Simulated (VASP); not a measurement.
A run of VASP 6.6.1 is set up as follows.

File INCAR:

```
SYSTEM = Si
PREC = Accurate
ENCUT = 500
EDIFF = 1E-6
ISMEAR = 0
SIGMA = 0.1
LREAL = .FALSE.
LASPH = .TRUE.
NELM = 120
ALGO = Normal
ISIF = 2
LWAVE = .FALSE.
LCHARG = .FALSE.
GGA = PE
NBANDS = 21
GGA_COMPAT = .FALSE.
```

The input KPOINTS:

```
regular mesh
0
G
  4 4 4
  0 0 0
```

Contents of POSCAR:

```
Si
1.0
    2.1994999522     -4.1361140523      0.0000000000
    2.1994999522      4.1361140523      0.0000000000
    0.0000000000      0.0000000000      7.0856005715
Si
6
Direct
    0.5000000000      0.5000000000      0.2500000000
    0.5000000000      0.5000000000      0.7500000000
    0.3175039693      0.1049958351      0.0000000000
    0.6824960307      0.8950041649      0.0000000000
    0.1049958351      0.3175039693      0.5000000000
    0.8950041649      0.6824960307      0.5000000000
```

Potentials or basis: VASP PAW PBE potentials, release 64 (Si).

The run is started by

```console
$ cat potpaw_PBE.64/Si/POTCAR > POTCAR
$ mpirun -np 1 vasp_std > vasp.out
```

Q: Estimate the band gap on the k mesh.

A: Zero (bands 12 and 13 overlap by 0.34 eV).

Q: Estimate the pressure.

A: 0.1 GPa.

Q: Predict the largest force.

A: 0.012 eV/Å.

Stress tensor (GPa, compression positive):
```
-0.14  0.00  0.00
 0.00  0.14  0.00
 0.00  0.00  0.20
```

Caveat: the k points lie up to 0.40 Å⁻¹ apart; semilocal functionals underestimate gaps, and a narrow one can read as zero.

Time and hardware: the PBE single point behind this (6 atoms in its input) took 61 s on one MPI rank of Intel Xeon 8481C. The host was shared with other jobs, which can slow a run.
